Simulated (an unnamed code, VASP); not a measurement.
One calculation of Si, two programs

File INCAR:

```
PREC = Accurate
ENCUT = 520
EDIFF = 1E-7
ISMEAR = 0
SIGMA = 0.03
LREAL = False
LASPH = True
NELM = 60
ALGO = Normal
ISIF = 2
LWAVE = False
LCHARG = True
GGA = PS
LELF = True
LVHAR = True
NBANDS = 16
```

Contents of KPOINTS:

```
Automatic mesh
0
Gamma
  12 12 12
```

Contents of POSCAR:

```
Si
1.0
   -3.2780135390      3.2780135390      1.9707417396
    3.2780135390     -3.2780135390      1.9707417396
    3.2780135390      3.2780135390     -1.9707417396
Si
4
Direct
    0.1787304307      0.1787304307      0.3574608614
    0.8212695693      0.8212695693      0.6425391386
    0.1787304307      0.8212695693      0.0000000000
    0.8212695693      0.1787304307      0.0000000000
```

Input for the unnamed code:

```yaml
crystal:
  lattice:
    - [-3.278013539, 3.278013539, 1.9707417396]
    - [3.278013539, -3.278013539, 1.9707417396]
    - [3.278013539, 3.278013539, -1.9707417396]
  atoms:
    - { symbol: Si, position: [0.1787304307, 0.1787304307, 0.3574608614] }
    - { symbol: Si, position: [0.8212695693, 0.8212695693, 0.6425391386] }
    - { symbol: Si, position: [0.1787304307, 0.8212695693, 0.0] }
    - { symbol: Si, position: [0.8212695693, 0.1787304307, 0.0] }
basis:
  ecutwfc: 420
kpoints:
  mp_grid: { grid: [12, 12, 12] }
hamiltonian:
  xc: pbesol
  pseudopotentials: { kind: paw, paw: { folder: soft_1 } }
scf:
  occupations: { method: gaussian, width: 0.03 }
output:
  forces: true
  stress: true
  eigenvalues: true
```

Alike in both runs: task single point; functional PBEsol; k mesh 12 × 12 × 12; occupations gaussian, width 0.03 eV; no spin polarisation.

```csv
,VASP,unnamed code
version,VASP 6.6.1,unnamed code
potentials or method,"VASP PAW PBE potentials, release 64 (Si)","scalar-relativistic, plane waves, PAW"
plane-wave cutoff (eV),520,420
valence electrons in the cell,16,16
```

```tsv
	VASP	unnamed code	unnamed code less VASP
gap on the k mesh at the Fermi level (eV)	none	none	-
pressure (GPa)	0.1	0.0	-0.11
traceless stress, the component that is largest in VASP (GPa)	-4.66	-4.64	+0.025
rms of the force components (eV/Å)	0.278	0.275	-0.0031
```

VASP's potentials were made for PBE, not for PBEsol, and the unnamed code warns of the same on its side. Atom by atom the forces differ by 0.003 eV/Å (rms over components). A gap of «none» marks a metal or a gap that the smearing closes.

Cost of the runs:

- unnamed code: 11 s of wall time on 1 thread of an Intel Xeon Platinum 8375C (Ice Lake), started by `dft run input.yaml --threads 1 --pin off --max-ram 2048MiB --backend cpu --events-out ev --progress --plain --runs-dir out`.

Each run was timed once on a host shared with other jobs, which can slow it. A run may also have computed things that aren't shown. The unnamed code was a development build.
